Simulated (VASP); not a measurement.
**ScTaN: relaxation of cell and atoms with LDA**

Crystal: ScTaN.

```
Ta Sc N
1.0
     3.08507    0.00000    0.00000
    -1.54253    2.67175    0.00000
     0.00000    0.00000   10.34014
Ta Sc N
2 2 2
Cartesian
  0.0000 1.7812 2.5399
  1.5425 0.8906 7.8003
  0.0000 0.0000 0.0000
  0.0000 0.0000 5.1701
  0.0000 1.7812 6.5126
  1.5425 0.8906 3.8275
```

```yaml
Program: VASP 6.6.1
Task: relaxation of cell and atoms
Functional: LDA
Potentials_or_basis: VASP PAW LDA potentials, release 64 (Ta_sv_GW, Sc_sv, N)
Cutoff: 700 eV
k_mesh: 10 × 10 × 3
Occupations: fermi-dirac, width 0.05 eV
Spin: no spin polarisation
Dipole_correction: no
Further_INCAR_settings: ALGO = Normal; EDIFF = 1e-07; IBRION = 2; EDIFFG = -0.01; NSW = 60; ISIF = 3
```

```json
{"Relaxed volume": "13.46 Å³/atom", "Relaxed cell": "a = 3.033 Å, b = 3.033 Å, c = 10.135 Å, α = 90.00°, β = 90.00°, γ = 120.00°", "Space group after relaxing (to 0.1 Å)": "P-3m1 (No. 164)", "Energy gained by relaxing": "26.3 meV/atom", "Ionic steps": "10", "Pressure after relaxing": "-0.1 GPa", "Largest force after relaxing": "0.010 eV/Å", "Band gap on the k mesh": "zero (bands 29 and 30 overlap by 0.78 eV)"}
```

Forces in eV/Å, atoms in the order of the input:
```
Ta   0.000  0.000 -0.010
Ta   0.000  0.000  0.010
Sc   0.000  0.000  0.000
Sc   0.000  0.000  0.000
N    0.000  0.000 -0.003
N    0.000  0.000  0.003
```

The path:
```
step  energy change (eV)  largest force (eV/Å)  pressure (GPa)  volume (Å³)
   1              0.0000                0.4809          -10.81        85.23
   2              0.3863                1.7280           25.41        73.95
   3             -0.1557                0.1560           -0.47        81.07
   4             -0.1558                0.1740           -0.17        80.97
   5             -0.1557                0.1887            0.07        80.88
   6             -0.1576                0.0485            0.18        80.72
   7             -0.1576                0.0593            0.18        80.70
   8             -0.1579                0.0394           -0.27        80.85
   9             -0.1579                0.0418           -0.22        80.83
  10             -0.1581                0.0097           -0.06        80.76
```

Final structure:
```cif
data_structure
_symmetry_space_group_name_H-M 'P 1'
_symmetry_Int_Tables_number 1
_cell_length_a 3.0334
_cell_length_b 3.0334
_cell_length_c 10.1350
_cell_angle_alpha 90.000
_cell_angle_beta 90.000
_cell_angle_gamma 120.000
_cell_volume 80.76
loop_
_atom_site_label
_atom_site_type_symbol
_atom_site_fract_x
_atom_site_fract_y
_atom_site_fract_z
_atom_site_occupancy
Ta1 Ta 0.33333 0.66667 0.24528 1
Ta2 Ta 0.66667 0.33333 0.75472 1
Sc1 Sc 0.00000 0.00000 0.00000 1
Sc2 Sc 0.00000 0.00000 0.50000 1
N1 N 0.33333 0.66667 0.63041 1
N2 N 0.66667 0.33333 0.36959 1
```

Levels at points of the mesh, in eV from the Fermi level:
| k point | band 27 | band 28 | band 29 | band 30 | band 31 | band 32 |
| --- | --- | --- | --- | --- | --- | --- |
| (0.00, 0.00, 0.00) | -1.18 | 0.53 | 0.53 | 0.77 | 0.81 | 1.43 |
| (0.50, 0.00, 0.00) | -1.25 | -0.86 | -0.29 | 0.35 | 0.70 | 2.04 |

Run time: 16 min on 1 thread of Intel(R) Xeon(R) 6975P-C (Granite Rapids), on a shared host, peak memory 0.36 GiB.

Caveat: spin-orbit coupling is left out, which moves the levels of the heavy elements.
